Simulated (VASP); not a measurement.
Set up this calculation in VASP 6.6.1, as the native input.

- Task: single point
- Functional: PBE
- Potentials or basis: VASP PAW PBE potentials, release 64 (Mg, S)
- Cutoff: 600 eV
- k mesh: 8 × 8 × 8, shifted
- Occupations: gaussian, width 0.02 eV
- Spin: no spin polarisation
- Dipole correction: no
- Further INCAR settings: ALGO = Normal; EDIFF = 1e-06; NBANDS = 11; ISYM = 0

The structure of MgS lies in POSCAR:

```
MgS
1.0
    0.0000000000      2.5422283140      2.5422283140
    2.5422283140      0.0000000000      2.5422283140
    2.5422283140      2.5422283140      0.0000000000
Mg S
1 1
Direct
    0.0000000000      0.0000000000      0.0000000000
    0.5000000000      0.5000000000      0.5000000000
```

The input as run:

INCAR

```
SYSTEM = MgS
ALGO = Normal ; EDIFF = 1E-6
ENCUT = 600 ; GGA = PE
GGA_COMPAT = .FALSE. ; ISIF = 2
ISMEAR = 0 ; ISYM = 0
LASPH = .TRUE. ; LCHARG = .FALSE.
LREAL = .FALSE. ; LWAVE = .FALSE.
NBANDS = 11 ; NELM = 120
PREC = Accurate ; SIGMA = 0.02
```

KPOINTS

```
Automatic mesh
0
Gamma
  8 8 8
  0.5 0.5 0.5
```

Potentials or basis: VASP PAW PBE potentials, release 64 (Mg, S).

The run is started by

```bash
$ cat potpaw_PBE.64/Mg/POTCAR potpaw_PBE.64/S/POTCAR > POTCAR
$ mpirun -np 1 vasp_std > vasp.out
```

Results of the run:

- Pressure: 7.1 GPa
- Band gap on the k mesh: 3.13 eV (least direct gap 4.57 eV)

Caveat: the cell stands under pressure; a shifted mesh leaves out Γ, where band edges can lie.

Wall time 14 min on 1 thread of AMD EPYC 7571 (shared host), peak memory 0.54 GiB.
